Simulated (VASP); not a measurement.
## CoO (rocksalt type): electric field gradients with PBE

The system is CoO (rocksalt type).

```
Co O
1.0
     0.00000    2.10952    2.10952
     2.10952    0.00000    2.10952
     2.10952    2.10952    0.00000
Co O
1 1
Direct
  0.00000 0.00000 0.00000
  0.50000 0.50000 0.50000
```

This cell differs from its parent crystal: volume scaled by 0.98.

```yaml
Program: VASP 6.6.1
Task: electric field gradients
Functional: PBE
Potentials_or_basis: VASP PAW PBE potentials, release 64 (Co, O)
Cutoff: 520 eV
k_mesh: 13 × 13 × 13
Occupations: fermi-dirac, width 0.08 eV
Spin: collinear spin, ferromagnetic start
Starting_moments: "[2.0, 0.0] μB"
Dipole_correction: no
Further_INCAR_settings: ALGO = Normal; EDIFF = 1e-08; NBANDS = 18
```

* Pressure: 2.7 GPa
* Net moment: 2.77 μB per cell
* Site moments: Co +2.46; O +0.26 μB
* Valence electrons inside the program's atomic spheres: Co 7.85; O 4.99

Levels at points of the mesh, in eV from the Fermi level:
Spin up:
| k point | band 7 | band 8 | band 9 | band 10 | band 11 | band 12 |
| --- | --- | --- | --- | --- | --- | --- |
| (0.00, 0.00, 0.00) | -3.03 | -3.03 | -3.03 | 1.16 | 16.95 | 18.38 |
Spin down:
```csv
k point,band 3,band 4,band 5,band 6,band 7,band 8,band 9,band 10
"(0.00, 0.00, 0.00)",-2.75,-2.75,-1.16,-1.16,-1.16,0.03,0.03,1.67
```

Run time: 41 s on 1 thread of Intel(R) Xeon(R) 6975P-C (Granite Rapids), on a shared host, peak memory 0.17 GiB.

Caveat: without QUAD_EFG the Cq values of the log hold for a quadrupole moment of 1 mb, not for the nuclei; a cell with one magnetic atom can't hold antiferromagnetic order, which such compounds often take; semilocal functionals often make such compounds metallic where correlation or magnetic order opens a gap, which also shifts bond lengths.
